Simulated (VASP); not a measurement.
# TaTe (Pm-3m) in VASP: further runs

The runs below take TaTe through relaxation of cell and atoms, single point, with PBE, PBEsol.

Program: VASP 6.6.1. These are calculated values, not measurements. Logs are shortened: lines on timing, memory, paths and dates and some standing lists are left out, and cuts for length are marked.

## 1. The cell of the first run

It takes space group Pm-3m (No. 221, cubic). Conventional cell: a = 3.617 Å, b = 3.617 Å, c = 3.617 Å, α = 90.00°, β = 90.00°, γ = 90.00°. Within 4.1 Å of Ta (site symmetry m-3m) lie 8 Te at 3.13 Å and 6 Ta at 3.62 Å. Te (site symmetry m-3m) has 8 Ta at 3.13 Å and 6 Te at 3.62 Å within 4.1 Å.

## 2. Relaxation of cell and atoms, PBE

The input, INCAR:

```
  ALGO = Normal
  EDIFF = 1E-7
  EDIFFG = -0.01
  ENCUT = 500
  GGA = PE
  GGA_COMPAT = F
  IBRION = 2
  ISIF = 3
  ISMEAR = -1
  LASPH = T
  LCHARG = F
  LREAL = F
  LWAVE = F
  NELM = 120
  NELMIN = 4
  NSW = 60
  PREC = Accurate
  SIGMA = 0.05
```

The input, KPOINTS:

```
k-points
0
Gamma
  7 7 7
```

The input, POSCAR:

```
TaTe
1.0
    3.6169455900      0.0000000000      0.0000000000
    0.0000000000      3.6169455900      0.0000000000
    0.0000000000      0.0000000000      3.6169455900
Ta Te
1 1
Direct
    0.0000000000      0.0000000000      0.0000000000
    0.5000000000      0.5000000000      0.5000000000
```

Potentials or basis: VASP PAW PBE potentials, release 64 (Ta_pv, Te).

The run is started by

```
cat potpaw_PBE.64/Ta_pv/POTCAR potpaw_PBE.64/Te/POTCAR > POTCAR
mpirun -np 1 vasp_std > vasp.out
```

OUTCAR:

```text
EDIFF = 1E-7
   EDIFFG = -0.01
   ENCUT = 500
   GGA = PE
   IBRION = 2
   ISIF = 3
   ISMEAR = -1
   LASPH = T
   LREAL = F
   NELM = 120
   NELMIN = 4
   NSW = 60
   PREC = Accurate

 ion  position               nearest neighbor table
   1  0.000  0.000  0.000-   2 3.13   2 3.13   2 3.13   2 3.13   2 3.13   2 3.13   2 3.13   2 3.13

   2  0.500  0.500  0.500-   1 3.13   1 3.13   1 3.13   1 3.13   1 3.13   1 3.13   1 3.13   1 3.13

  LATTYP: Found a simple cubic cell.
 ALAT       =     3.6169455900

  Lattice vectors:

 A1 = (   3.6169455900,   0.0000000000,   0.0000000000)
 A2 = (   0.0000000000,   3.6169455900,   0.0000000000)
 A3 = (   0.0000000000,   0.0000000000,   3.6169455900)

Analysis of symmetry for initial positions (statically):
=====================================================================
 Subroutine PRICEL returns:
 Original cell was already a primitive cell.

 Routine SETGRP: Setting up the symmetry group for a
 simple cubic supercell.

 Subroutine GETGRP returns: Found 48 space group operations
 (whereof 48 operations were pure point group operations)
 out of a pool of 48 trial point group operations.

The static configuration has the point symmetry O_h .

Analysis of symmetry for dynamics (positions and initial velocities):
=====================================================================
 Subroutine PRICEL returns:
 Original cell was already a primitive cell.

 Routine SETGRP: Setting up the symmetry group for a
 simple cubic supercell.

 Subroutine GETGRP returns: Found 48 space group operations
 (whereof 48 operations were pure point group operations)
 out of a pool of 48 trial point group operations.

The dynamic configuration has the point symmetry O_h .

 Subroutine INISYM returns: Found 48 space group operations
 (whereof 48 operations are pure point group operations),
 and found     1 'primitive' translations

----------------------------------------------------------------------------------------

                                     Primitive cell

  volume of cell :      47.3180

  direct lattice vectors                    reciprocal lattice vectors
     3.616945590  0.000000000  0.000000000     0.276476374  0.000000000  0.000000000
     0.000000000  3.616945590  0.000000000     0.000000000  0.276476374  0.000000000
     0.000000000  0.000000000  3.616945590     0.000000000  0.000000000  0.276476374

  length of vectors
     3.616945590  3.616945590  3.616945590     0.276476374  0.276476374  0.276476374

  position of ions in fractional coordinates (direct lattice)
     0.000000000  0.000000000  0.000000000
     0.500000000  0.500000000  0.500000000

  ion indices of the primitive-cell ions
   primitive index   ion index
                 1           1
                 2           2

----------------------------------------------------------------------------------------

 KPOINTS: k-points

Automatic generation of k-mesh.
 Grid dimensions read from file:
 generate k-points for:    7    7    7

 Generating k-lattice:

  Cartesian coordinates                     Fractional coordinates (reciprocal lattice)
     0.039496625  0.000000000  0.000000000     0.142857143  0.000000000  0.000000000
     0.000000000  0.039496625  0.000000000     0.000000000  0.142857143  0.000000000
     0.000000000  0.000000000  0.039496625     0.000000000  0.000000000  0.142857143

  Length of vectors
     0.039496625  0.039496625  0.039496625

  Shift w.r.t. Gamma in fractional coordinates (k-lattice)
     0.000000000  0.000000000  0.000000000

 Subroutine IBZKPT returns following result:
 ===========================================

 Found     20 irreducible k-points:

 Following reciprocal coordinates:
            Coordinates               Weight
  0.000000  0.000000  0.000000      1.000000
  0.142857  0.000000  0.000000      6.000000
  0.285714  0.000000  0.000000      6.000000
  0.428571  0.000000  0.000000      6.000000
  0.142857  0.142857  0.000000     12.000000
  0.285714  0.142857  0.000000     24.000000
[... 12 lines left out ...]
  0.428571  0.428571  0.285714     24.000000
  0.428571  0.428571  0.428571      8.000000
   k-points           NKPTS =     20   k-points in BZ     NKDIM =     20   number of bands    NBANDS=     12
   number of dos      NEDOS =    301   number of ions     NIONS =      2
   total plane-waves  NPLWV =  21952
   dimension x,y,z NGX =    28 NGY =   28 NGZ =   28
   dimension x,y,z NGXF=    56 NGYF=   56 NGZF=   56
   ions per type =               1   1
   NGX,Y,Z   is equivalent  to a cutoff of  12.87, 12.87, 12.87 a.u.
   NGXF,Y,Z  is equivalent  to a cutoff of  25.74, 25.74, 25.74 a.u.
 SYSTEM =  unknown system
   PREC   = accura    normal or accurate (medium, high low for compatibility)
   ISTART =      0    job   : 0-new  1-cont  2-samecut
   ICHARG =      2    charge: 1-file 2-atom 10-const
   ISPIN  =      1    spin polarized calculation?
   LNONCOLLINEAR =      F non collinear calculations
   LSORBIT =      F    spin-orbit coupling
   LASPH  =      T    aspherical Exc in radial PAW
   ENCUT  =  500.0 eV  36.75 Ry    6.06 a.u.   6.59  6.59  6.59*2*pi/ulx,y,z
   NELM   =    120;   NELMIN=  4; NELMDL= -5     # of ELM steps
   EDIFF  = 0.1E-06   stopping-criterion for ELM
   LREAL  =      F    real-space projection
   EDIFFG = -.1E-01   stopping-criterion for IOM
   NSW    =     60    number of steps for IOM
   IBRION =      2    ionic relax: 0-MD 1-quasi-New 2-CG
   NFREE  =      1    steps in history (QN), initial steepest desc. (CG)
   ISIF   =      3    stress and relaxation
   ISYM   =      2    0-nonsym 1-usesym 2-fastsym
   POTIM  = 0.5000    time-step for ionic-motion
   TEBEG  =    0.0;   TEEND  =   0.0 temperature during run
   PSTRESS=    0.0 pullay stress
   NELECT =      17.0000    total number of electrons
   NUPDOWN=      -1.0000    fix difference up-down
   EMIN   =  10.00;   EMAX   =-10.00  energy-range for DOS
   EFERMI =   0.00;   METHOD = LEGACY
   ISMEAR =    -1;   SIGMA  =   0.05  broadening in eV -4-tet -1-fermi 0-gaus
   EFERMI_NEDOS =   21; number of points for ismear=-14 and -15
   IALGO  =     38    algorithm
   IMIX   =      4    mixing-type and parameters
     AMIX     =   0.40;   BMIX     =  1.00
     AMIX_MAG =   1.60;   BMIX_MAG =  1.00
  volume/ion in A,a.u.               =      23.66       159.66
  Fermi-wavevector in a.u.,A,eV,Ry     =   1.163811  2.199284 18.428496  1.354456
  Thomas-Fermi vector in A             =   2.300356
   LORBIT       =      0    0 simple, 1 ext, 2 COOP (PROOUT), +10 PAW based schemes
   GGA     = PE    functional components
   LHFCALC =     F    Hartree Fock is set to
   AEXX    =    0.0000 exact exchange contribution
   IVDW    =     0    specifies the selected vdW correction
   LEPSILON=     F    determine dielectric tensor
   LRPA    =     F    only Hartree local field effects (RPA)
 conjugate gradient relaxation of ions
 non-spin polarized calculation
  energy-cutoff  :      500.00
  volume of cell :       47.32
 maximum number of plane-waves:      1225
 NGX is ok and might be reduce to    28
   NGX = 13   NGY = 13   NGZ = 13

--------------------------------------- Ionic step        1  -------------------------------------------

 number of electron      17.0000002 magnetization

 Free energy of the ion-electron system (eV)
  ---------------------------------------------------
  ext. energy  EPLUGINS =         0.00000000
  ---------------------------------------------------
  free energy    TOTEN  =       -14.12107894 eV

  energy without entropy =      -14.09752276  energy(sigma->0) =      -14.10930085

------------------------ aborting loop because EDIFF is reached ----------------------------------------

  FORCE on cell =-STRESS in cart. coord.  units (eV):
  Direction    XX          YY          ZZ          XY          YZ          ZX
  --------------------------------------------------------------------------------------
  -------------------------------------------------------------------------------------
  Total       -4.8658009     -4.8658009     -4.8658009      0.0000000      0.0000000      0.0000000
  in kB     -164.7551464   -164.7551464   -164.7551464      0.0000000      0.0000000      0.0000000
  external PRESSURE =    -164.7551464 kB  Pullay stress =       0.0000000 kB
[... 21 lines left out ...]
  energy  without entropy=      -14.0975227615  energy(sigma->0) =      -14.10930085

--------------------------------------- Ionic step        2  -------------------------------------------

 number of electron      17.0000000 magnetization

 E-fermi :  12.6437     XC(G=0): -12.9395

 val. band max:       12.5871075258   @ k =   0.2857   0.1429   0.1429
 cond. band min:      12.6511451347   @ k =   0.1429   0.1429   0.0000
 fundamental gap:      0.0640376089
 Fermi energy:        12.6436773038

 k-point     1 :       0.0000    0.0000    0.0000
  band No.  band energies     occupation
      1     -21.8888      2.00000
      2     -21.8888      2.00000
      3     -21.8888      2.00000
      4      -4.0117      2.00000
      5       8.7528      2.00000
      6       8.7528      2.00000
      7      11.3194      2.00000
      8      11.3194      2.00000
      9      11.3194      2.00000
     10      14.3800      0.00000
     11      14.3800      0.00000
     12      14.3800      0.00000
[... 460 lines left out ...]
  energy  without entropy=      -14.5511452115  energy(sigma->0) =      -14.55916484

--------------------------------------- Ionic step        7  -------------------------------------------

 number of electron      17.0000005 magnetization

 Free energy of the ion-electron system (eV)
  ---------------------------------------------------
  ext. energy  EPLUGINS =         0.00000000
  ---------------------------------------------------
  free energy    TOTEN  =       -14.56724270 eV

  energy without entropy =      -14.55126301  energy(sigma->0) =      -14.55925286

 E-fermi :   9.8212     XC(G=0): -11.9049

 val. band max:        9.7339401686   @ k =   0.4286   0.4286   0.1429
 cond. band min:       9.8438836486   @ k =   0.2857   0.1429   0.1429
 fundamental gap:      0.1099434800
 Fermi energy:         9.8211896967

 k-point     1 :       0.0000    0.0000    0.0000
  band No.  band energies     occupation
      1     -25.2080      2.00000
      2     -25.2080      2.00000
      3     -25.2080      2.00000
      4      -5.1454      2.00000
      5       6.9167      2.00000
      6       6.9167      2.00000
      7       8.2797      2.00000
      8       8.2797      2.00000
      9       8.2797      2.00000
     10      11.1413      0.00000
     11      11.1413      0.00000
     12      11.1413      0.00000
[... 312 lines left out ...]
  FREE ENERGIE OF THE ION-ELECTRON SYSTEM (eV)
  ---------------------------------------------------
  free  energy   TOTEN  =       -14.5672426999 eV

  energy  without entropy=      -14.5512630145  energy(sigma->0) =      -14.55925286

 reached required accuracy - stopping structural energy minimisation
```

Run time: 58 s. Hardware: 1 thread of Intel Xeon 8481C, shared host; peak memory 0.17 GiB.

Results:

```yaml
Free_energy: -14.5672 eV
Relaxed_volume: 19.98 Å³/atom
Relaxed_cell: a = 3.419 Å, b = 3.419 Å, c = 3.419 Å, α = 90.00°, β = 90.00°, γ = 90.00°
Space_group_after_relaxing_to_0.1_Å: Pm-3m (No. 221)
Energy_gained_by_relaxing: 223.1 meV/atom
Ionic_steps: 7
Pressure_after_relaxing: 0.0 GPa
Band_gap_on_the_k_mesh: zero (an odd number of electrons rules out a gap without spin polarisation)
```

The path:
```csv
step,energy change (eV),largest force (eV/Å),pressure (GPa),volume (Å³)
1,0.0000,0.0000,-16.48,47.32
2,0.4692,0.0000,47.75,32.54
3,-0.4449,0.0000,-1.20,40.29
4,-0.4461,0.0000,-0.31,40.04
5,-0.4461,0.0000,0.19,39.91
6,-0.4461,0.0000,-0.25,40.03
7,-0.4462,0.0000,0.01,39.95
```

Final structure:
```cif
data_structure
_symmetry_space_group_name_H-M 'P 1'
_symmetry_Int_Tables_number 1
_cell_length_a 3.4186
_cell_length_b 3.4186
_cell_length_c 3.4186
_cell_angle_alpha 90.000
_cell_angle_beta 90.000
_cell_angle_gamma 90.000
_cell_volume 39.95
loop_
_atom_site_label
_atom_site_type_symbol
_atom_site_fract_x
_atom_site_fract_y
_atom_site_fract_z
_atom_site_occupancy
Ta1 Ta 0.00000 0.00000 0.00000 1
Te1 Te 0.50000 0.50000 0.50000 1
```

Caveat: the volume moved by over 15 % at a fixed basis, so the end points are rough; spin-orbit coupling is left out, which moves the levels of the heavy elements; an odd number of electrons without spin polarisation forces a metal; a magnetic or distorted state may lie lower.

## 3. Single point, PBEsol, non-collinear spin, zero start, spin-orbit coupling

The input, INCAR:

```
SYSTEM = TaTe
  PREC = Accurate
  ENCUT = 500
  EDIFF = 1E-6
  ISMEAR = -1
  SIGMA = 0.05
  LREAL = .False.
  LASPH = .True.
  NELM = 200
  ALGO = Normal
  ISIF = 2
  LWAVE = .False.
  LCHARG = .False.
  MAGMOM = 0 0 0 0 0 0
  LORBIT = 11
  LSORBIT = .True.
  GGA_COMPAT = .False.
  LORBMOM = .True.
  LMAXMIX = 4
  GGA = PS
  NBANDS = 29
```

The input, KPOINTS:

```
Automatic mesh
0
Gamma
  5 5 5
  0 0 0
```

POSCAR is that of step 2.

Potentials or basis: VASP PAW PBE potentials, release 64 (Ta_pv, Te).

The run is started by

```
cat potpaw_PBE.64/Ta_pv/POTCAR potpaw_PBE.64/Te/POTCAR > POTCAR
mpirun -np 1 vasp_ncl > vasp.out
```

Run time: 27 s. Hardware: 1 thread of Intel Xeon 8481C, shared host; peak memory 0.25 GiB.

The run converged. Its results:

* Free energy: -16.1003 eV
* Pressure: -20.0 GPa
* Net moment: 0.00 μB per cell
* Valence electrons inside the program's atomic spheres: Ta 8.56; Te 3.32

Moments on the atoms (μB; x, y, z):
```
Ta  0.00 0.00 0.00
Te  0.00 0.00 0.00
```

Caveat: the cell stands under tension; the PAW data sets were made with another functional, which shifts forces and pressure a little.

The gap in the log of VASP goes by the Fermi energy; the results here count the filled bands.